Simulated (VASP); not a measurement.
**Ge: single point with PBE**

Ge:

```
Ge
1.0
     2.74776    0.00000    0.00000
     0.00000    2.74776    0.00000
     0.00000    0.00000    2.74776
Ge
1
Direct
  0.00000 0.00000 0.00000
```

This cell differs from its parent crystal: volume scaled by 1.04.

- Program: VASP 6.6.1
- Task: single point
- Functional: PBE
- Potentials or basis: VASP PAW PBE potentials, release 64 (Ge_d)
- Cutoff: 520 eV
- k mesh: 13 × 13 × 13
- Occupations: fermi-dirac, width 0.05 eV
- Spin: no spin polarisation
- Dipole correction: no
- Further INCAR settings: ALGO = Normal; EDIFF = 1e-06; NBANDS = 13

```yaml
Pressure: -2.5 GPa
Band_gap_on_the_k_mesh: zero (band 7 reaches 11.87 eV, above the bottom of band 8 at 3.34 eV)
```

Levels at points of the mesh, in eV from the Fermi level:
```csv
k point,band 5,band 6,band 7,band 8,band 9,band 10
"(0.00, 0.00, 0.00)",-24.48,-12.47,6.31,6.31,6.31,9.81
```

Wall time 22 s on 1 thread of Intel Xeon 8259CL, with other jobs on the host, peak memory 0.14 GiB.
